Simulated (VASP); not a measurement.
A run of VASP 6.6.1 is set up as follows.

The input INCAR:

```
ALGO = Normal ; EDIFF = 1E-7
EDIFFG = -0.01 ; ENCUT = 600
GGA = PE ; GGA_COMPAT = F
IBRION = 2 ; ISIF = 4
ISMEAR = 0 ; LASPH = T
LCHARG = F ; LREAL = F
LWAVE = F ; NELM = 120
NELMIN = 4 ; NSW = 50
PREC = Accurate ; SIGMA = 0.02
```

KPOINTS

```
k-points
0
Gamma
  8 8 6
```

Contents of POSCAR:

```
BaTiO3
1.0
    3.9340313608      0.0000000000      0.0000000000
    0.0000000000      3.9340313608      0.0000000000
    0.0000000000      0.0000000000      4.0528350052
Ba Ti O
1 1 3
Direct
    0.0000000000      0.0000000000     -0.0039597549
    0.5000000000      0.5000000000      0.4791155870
    0.5000000000      0.5000000000      0.0316848658
    0.5000000000      0.0000000000      0.5180796512
    0.0000000000      0.5000000000      0.5180796512
```

Potentials or basis: VASP PAW PBE potentials, release 64 (Ba_sv, Ti_sv, O).

Launch:

```console
$ cat potpaw_PBE.64/Ba_sv/POTCAR potpaw_PBE.64/Ti_sv/POTCAR potpaw_PBE.64/O/POTCAR > POTCAR
$ mpirun -np 1 vasp_std > vasp.out
```

What does it give for the band gap on the k mesh?

1.82 eV (least direct gap 2.12 eV).

The path:
| step | energy change (eV) | largest force (eV/Å) | pressure (GPa) | volume (Å³) |
| --- | --- | --- | --- | --- |
| 1 | 0.0000 | 0.4262 | 10.67 | 62.72 |
| 2 | -0.0074 | 0.0999 | 9.76 | 62.72 |
| 3 | -0.0074 | 0.1018 | 9.71 | 62.72 |
| 4 | -0.0118 | 0.0784 | 9.39 | 62.72 |
| 5 | -0.0135 | 0.0667 | 9.05 | 62.72 |
| 6 | -0.0135 | 0.0642 | 9.07 | 62.72 |
| 7 | -0.0143 | 0.0268 | 8.96 | 62.72 |
| 8 | -0.0145 | 0.0071 | 8.87 | 62.72 |

Caveat: spin-orbit coupling is left out, which moves the levels of the heavy elements. A k mesh can miss the band edges.

Cost: the PBE cell relaxation behind this (5 atoms in its input) took 8.9 min of wall time on one MPI rank of virtual AMD Turin. The host was shared with other jobs, which can slow a run.
